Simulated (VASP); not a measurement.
# LaZn14Se16 (a cell with a defect) in VASP: single point with PBE

Aim: the single point of LaZn14Se16 (a cell with a defect) with PBE.

Program: VASP 6.6.1. These are calculated values, not measurements. Logs are shortened: lines on timing, memory, paths and dates and some standing lists are left out, and cuts for length are marked.

## Step 1: The cell of the first run

The cell holds a defect, 31 atoms: a = 9.812 Å, b = 9.812 Å, c = 9.812 Å, α = 109.47°, β = 109.47°, γ = 109.47°.

## Step 2: Single point, PBE

The input, INCAR:

```
SYSTEM = LaZn14Se16
  ALGO = Normal
  EDIFF = 1E-6
  ENCUT = 400
  GGA = PE
  GGA_COMPAT = .FALSE.
  ISIF = 2
  ISMEAR = -1
  LASPH = .TRUE.
  LCHARG = .TRUE.
  LELF = .TRUE.
  LMAXMIX = 6
  LREAL = Auto
  LVHAR = .TRUE.
  LWAVE = .FALSE.
  NBANDS = 158
  NELECT = 276.0
  NELM = 200
  PREC = Accurate
  SIGMA = 0.01
```

The input, KPOINTS:

```
k-points
0
G
  1 1 1
  0 0 0
```

The input, POSCAR:

```
LaZn14Se16
1.0
   -5.6648850000      5.6648850000     -5.6648850000
    5.6648850000      5.6648850000      5.6648850000
    5.6648850000     -5.6648850000     -5.6648850000
La Zn Se
1 14 16
Direct
    0.2069049347      0.2681410236      0.2070475250
   -0.0219302719      0.2599333750      0.7283025877
    0.0177056541      0.5206737221      0.5092856702
    0.0179106011      0.7528182794      0.2520169710
    0.2457295269     -0.0011391962      0.7603846912
    0.2525671889      0.2574164988      0.5449809703
    0.2518676591      0.7528176031      0.0180603414
    0.4779469250     -0.0114076890      0.4780953106
    0.5448266179      0.2574163033      0.2527188567
    0.5091367076      0.5206745899      0.0178556465
    0.5239960334      0.7682330220      0.7590597705
    0.7602350532     -0.0011382715      0.2458778809
    0.7281479953      0.2599335125     -0.0217804024
    0.7422114351      0.5215902728      0.7423598689
    0.7589113099      0.7682340049      0.5241459181
    0.0206592997      0.0111489251      0.2724032326
   -0.0485205043      0.2373595421     -0.0483671618
   -0.0027816316      0.5192933493      0.7483923645
    0.0016258844      0.7601654289      0.5019071915
    0.2722541034      0.0111453783      0.0208060893
    0.2470447132      0.2602032133      0.7858859842
    0.2667355527      0.5081257097      0.5269073744
    0.2481829371      0.7165425194      0.2483328759
    0.4849539286      0.0000506481      0.7377565126
    0.4949913034      0.2553018066      0.4951435162
    0.5267623204      0.5081291152      0.2668857440
    0.5017579006      0.7601644733      0.0017734860
    0.7376091655      0.0000521558      0.4851037337
    0.7857323910      0.2602035904      0.2471947590
    0.7482435056      0.5192949394     -0.0026329283
    0.7840889437      0.7919330473      0.7842384544
```

Potentials or basis: VASP PAW PBE potentials, release 64 (La, Zn, Se).

Started as:

```console
$ cat potpaw_PBE.64/La/POTCAR potpaw_PBE.64/Zn/POTCAR potpaw_PBE.64/Se/POTCAR > POTCAR
$ mpirun -np 1 vasp_gam > vasp.out
```

OUTCAR:

```text
SYSTEM = LaZn14Se16
   EDIFF = 1E-6
   ENCUT = 400
   GGA = PE
   ISIF = 2
   ISMEAR = -1
   LASPH = .TRUE.
   LREAL = Auto
   NELECT = 276.0
   NELM = 200
   PREC = Accurate

 ion  position               nearest neighbor table
   1  0.207  0.268  0.207-  17 2.73  26 2.94  22 2.94  20 2.98  16 2.98   9 3.24   6 3.24
   2  0.978  0.260  0.728-  17 2.36  18 2.42  28 2.44  21 2.51
   3  0.018  0.521  0.509-  18 2.42  19 2.43  22 2.44  29 2.48
   4  0.018  0.753  0.252-  23 2.41  16 2.47  19 2.49  30 2.50
   5  0.246  0.999  0.760-  24 2.43  19 2.43  20 2.44  21 2.49
   6  0.253  0.257  0.545-  21 2.37  16 2.48  22 2.49  25 2.59   1 3.24
   7  0.252  0.753  0.018-  23 2.41  20 2.47  27 2.49  18 2.50
   8  0.478  0.989  0.478-  23 2.42  24 2.49  28 2.49  25 2.51
   9  0.545  0.257  0.253-  29 2.37  20 2.48  26 2.49  25 2.59   1 3.24
  10  0.509  0.521  0.018-  30 2.42  27 2.43  26 2.44  21 2.48
  11  0.524  0.768  0.759-  31 2.40  22 2.46  27 2.49  24 2.49
  12  0.760  0.999  0.246-  28 2.43  27 2.43  16 2.44  29 2.49
  13  0.728  0.260  0.978-  17 2.36  30 2.42  24 2.44  29 2.51
  14  0.742  0.522  0.742-  31 2.41  30 2.49  18 2.49  25 2.49
  15  0.759  0.768  0.524-  31 2.40  26 2.46  19 2.49  28 2.49
  16  0.021  0.011  0.272-  12 2.44   4 2.47   6 2.48   1 2.98
  17  0.951  0.237  0.952-  13 2.36   2 2.36   1 2.73
  18  0.997  0.519  0.748-   2 2.42   3 2.42  14 2.49   7 2.50
  19  0.002  0.760  0.502-   5 2.43   3 2.43  15 2.49   4 2.49
  20  0.272  0.011  0.021-   5 2.44   7 2.47   9 2.48   1 2.98
  21  0.247  0.260  0.786-   6 2.37  10 2.48   5 2.49   2 2.51
  22  0.267  0.508  0.527-   3 2.44  11 2.46   6 2.49   1 2.94
  23  0.248  0.717  0.248-   4 2.41   7 2.41   8 2.42
  24  0.485  0.000  0.738-   5 2.43  13 2.44   8 2.49  11 2.49
  25  0.495  0.255  0.495-  14 2.49   8 2.51   9 2.59   6 2.59
  26  0.527  0.508  0.267-  10 2.44  15 2.46   9 2.49   1 2.94
  27  0.502  0.760  0.002-  12 2.43  10 2.43  11 2.49   7 2.49
  28  0.738  0.000  0.485-  12 2.43   2 2.44   8 2.49  15 2.49
  29  0.786  0.260  0.247-   9 2.37   3 2.48  12 2.49  13 2.51
  30  0.748  0.519  0.997-  13 2.42  10 2.42  14 2.49   4 2.50
  31  0.784  0.792  0.784-  11 2.40  15 2.40  14 2.41

  LATTYP: Found a body centered cubic cell.
 ALAT       =    11.3297700000

  Lattice vectors:

 A1 = (  -5.6648850000,   5.6648850000,  -5.6648850000)
 A2 = (   5.6648850000,   5.6648850000,   5.6648850000)
 A3 = (   5.6648850000,  -5.6648850000,  -5.6648850000)

Analysis of symmetry for initial positions (statically):
=====================================================================
 Subroutine PRICEL returns:
 Original cell was already a primitive cell.

 Routine SETGRP: Setting up the symmetry group for a
 body centered cubic supercell.

 Subroutine GETGRP returns: Found  1 space group operations
 (whereof  1 operations were pure point group operations)
 out of a pool of 48 trial point group operations.

The static configuration has the point symmetry C_1 .

Analysis of symmetry for dynamics (positions and initial velocities):
=====================================================================
 Subroutine PRICEL returns:
 Original cell was already a primitive cell.

 Routine SETGRP: Setting up the symmetry group for a
 body centered cubic supercell.

 Subroutine GETGRP returns: Found  1 space group operations
 (whereof  1 operations were pure point group operations)
 out of a pool of 48 trial point group operations.

The dynamic configuration has the point symmetry C_1 .

 Subroutine INISYM returns: Found  1 space group operations
 (whereof  1 operations are pure point group operations),
 and found     1 'primitive' translations

----------------------------------------------------------------------------------------

                                     Primitive cell

  volume of cell :     727.1655

  direct lattice vectors                    reciprocal lattice vectors
    -5.664885000  5.664885000 -5.664885000     0.000000000  0.088263045 -0.088263045
     5.664885000  5.664885000  5.664885000     0.088263045  0.088263045  0.000000000
     5.664885000 -5.664885000 -5.664885000     0.088263045  0.000000000 -0.088263045

  length of vectors
     9.811868639  9.811868639  9.811868639     0.124822795  0.124822795  0.124822795

  position of ions in fractional coordinates (direct lattice)
     0.206904935  0.268141024  0.207047525
     0.978069728  0.259933375  0.728302588
     0.017705654  0.520673722  0.509285670
     0.017910601  0.752818279  0.252016971
     0.245729527  0.998860804  0.760384691
     0.252567189  0.257416499  0.544980970
[... 23 lines left out ...]
     0.748243506  0.519294939  0.997367072
     0.784088944  0.791933047  0.784238454

  ion indices of the primitive-cell ions
   primitive index   ion index
                 1           1
                 2           2
                 3           3
                 4           4
                 5           5
                 6           6
[... 23 lines left out ...]
                30          30
                31          31

----------------------------------------------------------------------------------------

 KPOINTS: k-points

Automatic generation of k-mesh.
 Grid dimensions read from file:
 generate k-points for:    1    1    1

 Generating k-lattice:

  Cartesian coordinates                     Fractional coordinates (reciprocal lattice)
     0.000000000  0.088263045 -0.088263045     1.000000000  0.000000000  0.000000000
     0.088263045  0.088263045  0.000000000     0.000000000  1.000000000  0.000000000
     0.088263045  0.000000000 -0.088263045     0.000000000  0.000000000  1.000000000

  Length of vectors
     0.124822795  0.124822795  0.124822795

  Shift w.r.t. Gamma in fractional coordinates (k-lattice)
     0.000000000  0.000000000  0.000000000

 Subroutine IBZKPT returns following result:
 ===========================================

 Found      1 irreducible k-points:

 Following reciprocal coordinates:
            Coordinates               Weight
  0.000000  0.000000  0.000000      1.000000
   k-points           NKPTS =      1   k-points in BZ     NKDIM =      1   number of bands    NBANDS=    158
   number of dos      NEDOS =    301   number of ions     NIONS =     31
   total plane-waves  NPLWV = 262144
   dimension x,y,z NGX =    64 NGY =   64 NGZ =   64
   dimension x,y,z NGXF=   128 NGYF=  128 NGZF=  128
   ions per type =               1  14  16
   NGX,Y,Z   is equivalent  to a cutoff of  10.84, 10.84, 10.84 a.u.
   NGXF,Y,Z  is equivalent  to a cutoff of  21.69, 21.69, 21.69 a.u.
 SYSTEM =  LaZn14Se16
   PREC   = accura    normal or accurate (medium, high low for compatibility)
   ISTART =      0    job   : 0-new  1-cont  2-samecut
   ICHARG =      2    charge: 1-file 2-atom 10-const
   ISPIN  =      1    spin polarized calculation?
   LNONCOLLINEAR =      F non collinear calculations
   LSORBIT =      F    spin-orbit coupling
   LASPH  =      T    aspherical Exc in radial PAW
   ENCUT  =  400.0 eV  29.40 Ry    5.42 a.u.  16.00 16.00 16.00*2*pi/ulx,y,z
   NELM   =    200;   NELMIN=  2; NELMDL= -5     # of ELM steps
   EDIFF  = 0.1E-05   stopping-criterion for ELM
   LREAL  =      T    real-space projection
   EDIFFG = 0.1E-04   stopping-criterion for IOM
   NSW    =      0    number of steps for IOM
   IBRION =     -1    ionic relax: 0-MD 1-quasi-New 2-CG
   NFREE  =      0    steps in history (QN), initial steepest desc. (CG)
   ISIF   =      2    stress and relaxation
   ISYM   =      2    0-nonsym 1-usesym 2-fastsym
   POTIM  = 0.5000    time-step for ionic-motion
   TEBEG  =    0.0;   TEEND  =   0.0 temperature during run
   PSTRESS=    0.0 pullay stress
   NELECT =     276.0000    total number of electrons
   NUPDOWN=      -1.0000    fix difference up-down
   EMIN   =  10.00;   EMAX   =-10.00  energy-range for DOS
   EFERMI =   0.00;   METHOD = LEGACY
   ISMEAR =    -1;   SIGMA  =   0.01  broadening in eV -4-tet -1-fermi 0-gaus
   EFERMI_NEDOS =   21; number of points for ismear=-14 and -15
   IALGO  =     38    algorithm
   IMIX   =      4    mixing-type and parameters
     AMIX     =   0.40;   BMIX     =  1.00
     AMIX_MAG =   1.60;   BMIX_MAG =  1.00
  volume/ion in A,a.u.               =      23.46       158.30
  Fermi-wavevector in a.u.,A,eV,Ry     =   1.185314  2.239919 19.115769  1.404969
  Thomas-Fermi vector in A             =   2.321510
   LORBIT       =      0    0 simple, 1 ext, 2 COOP (PROOUT), +10 PAW based schemes
   GGA     = PE    functional components
   LHFCALC =     F    Hartree Fock is set to
   AEXX    =    0.0000 exact exchange contribution
   IVDW    =     0    specifies the selected vdW correction
   LEPSILON=     F    determine dielectric tensor
   LRPA    =     F    only Hartree local field effects (RPA)
 non-spin polarized calculation
  energy-cutoff  :      400.00
  volume of cell :      727.17
 maximum number of plane-waves:      6558
 NGX is ok and might be reduce to    64
   NGX = 31   NGY = 31   NGZ = 31

 number of electron     276.0000074 magnetization

 Free energy of the ion-electron system (eV)
  ---------------------------------------------------
  ext. energy  EPLUGINS =         0.00000000
  ---------------------------------------------------
  free energy    TOTEN  =       -95.31992334 eV

  energy without entropy =      -95.31992334  energy(sigma->0) =      -95.31992334

 E-fermi :   2.4843     XC(G=0):  -9.3062

 val. band max:        2.1570575215   @ k =   0.0000   0.0000   0.0000
 cond. band min:       3.4804875873   @ k =   0.0000   0.0000   0.0000
 fundamental gap:      1.3234300658
 Fermi energy:         2.4843495952

 k-point     1 :       0.0000    0.0000    0.0000
  band No.  band energies     occupation
      1     -29.9247      2.00000
      2     -14.0082      2.00000
      3     -14.0080      2.00000
      4     -13.8162      2.00000
      5     -11.2575      2.00000
      6     -10.7132      2.00000
[... 142 lines left out ...]
    149       5.0732      0.00000
    150       5.1308      0.00000
 [bands above 150 left out]

------------------------ aborting loop because EDIFF is reached ----------------------------------------

  FORCE on cell =-STRESS in cart. coord.  units (eV):
  Direction    XX          YY          ZZ          XY          YZ          ZX
  --------------------------------------------------------------------------------------
  -------------------------------------------------------------------------------------
  Total       20.6454549     20.6397897     23.3595047     -3.2346558     -0.6483070     -0.6461960
  in kB       45.4885145     45.4760322     51.4684308     -7.1269773     -1.4284268     -1.4237757
  external PRESSURE =      47.4776592 kB  Pullay stress =       0.0000000 kB

 VOLUME and BASIS-vectors are now :
 -----------------------------------------------------------------------------
  energy-cutoff  :      400.00
  volume of cell :      727.17
      direct lattice vectors                 reciprocal lattice vectors
    -5.664885000  5.664885000 -5.664885000     0.000000000  0.088263045 -0.088263045
     5.664885000  5.664885000  5.664885000     0.088263045  0.088263045  0.000000000
     5.664885000 -5.664885000 -5.664885000     0.088263045  0.000000000 -0.088263045

 POSITION                                       TOTAL-FORCE (eV/Angst)
 -----------------------------------------------------------------------------------
      1.51980      1.51818     -0.82601         0.001500      0.001197     -0.001209
      0.05759      2.88739     -8.19391        -0.010951      0.008287      0.001737
      5.73430      0.16481     -0.03579        -0.001493      0.000219      0.003370
      5.59081      2.93844      2.73552        -0.005922     -0.004958      0.001975
      8.57389      2.74297     -0.04109         0.004640      0.001845      0.002335
      3.11473     -0.19826     -3.05978        -0.001743      0.005597      0.001170
[... 23 lines left out ...]
      4.35300      1.53049     -6.94694         0.006880      0.010574      0.008603
      4.48706      4.48536     -4.39818         0.018030      0.018771     -0.024117
 -----------------------------------------------------------------------------------
    total drift:                               -0.037470     -0.039824      0.002930

  FREE ENERGIE OF THE ION-ELECTRON SYSTEM (eV)
  ---------------------------------------------------
  free  energy   TOTEN  =       -95.3199233418 eV

  energy  without entropy=      -95.3199233418  energy(sigma->0) =      -95.31992334
```

It took 4.2 min on 1 thread of Intel Xeon 8481C, shared host; peak memory 0.57 GiB.

Results:

```yaml
Free_energy: -95.3199 eV
Largest_force: 0.035 eV/Å
```

Forces in eV/Å, atoms in the order of the input:
```
La   0.002  0.001 -0.001
Zn  -0.011  0.008  0.002
Zn  -0.001  0.000  0.003
Zn  -0.006 -0.005  0.002
Zn   0.005  0.002  0.002
Zn  -0.002  0.006  0.001
Zn  -0.006 -0.005  0.002
Zn   0.003  0.003  0.004
Zn   0.006 -0.003  0.001
Zn   0.000 -0.001  0.003
Zn   0.001  0.002  0.001
Zn   0.002  0.005  0.003
Zn   0.008 -0.010  0.002
Zn   0.000  0.000  0.002
Zn   0.002  0.002  0.001
Se  -0.007  0.019  0.010
Se  -0.001  0.000 -0.024
Se   0.009  0.006  0.009
Se  -0.002 -0.002  0.000
Se   0.019 -0.007  0.012
Se   0.010 -0.014 -0.009
Se  -0.022  0.005  0.007
Se  -0.017 -0.018 -0.017
Se  -0.004  0.001 -0.007
Se  -0.004 -0.004  0.015
Se   0.006 -0.023  0.006
Se  -0.001 -0.001  0.001
Se   0.003 -0.004 -0.004
Se  -0.015  0.009 -0.010
Se   0.007  0.011  0.009
Se   0.018  0.019 -0.024
```

Caveat: the k points lie up to 0.78 Å⁻¹ apart; the cell carries a net charge on a neutralising background, which shifts energy and pressure; the cell is charged against a uniform background, so pressure and absolute levels hang on convention; spin-orbit coupling is left out, which moves the levels of the heavy elements.
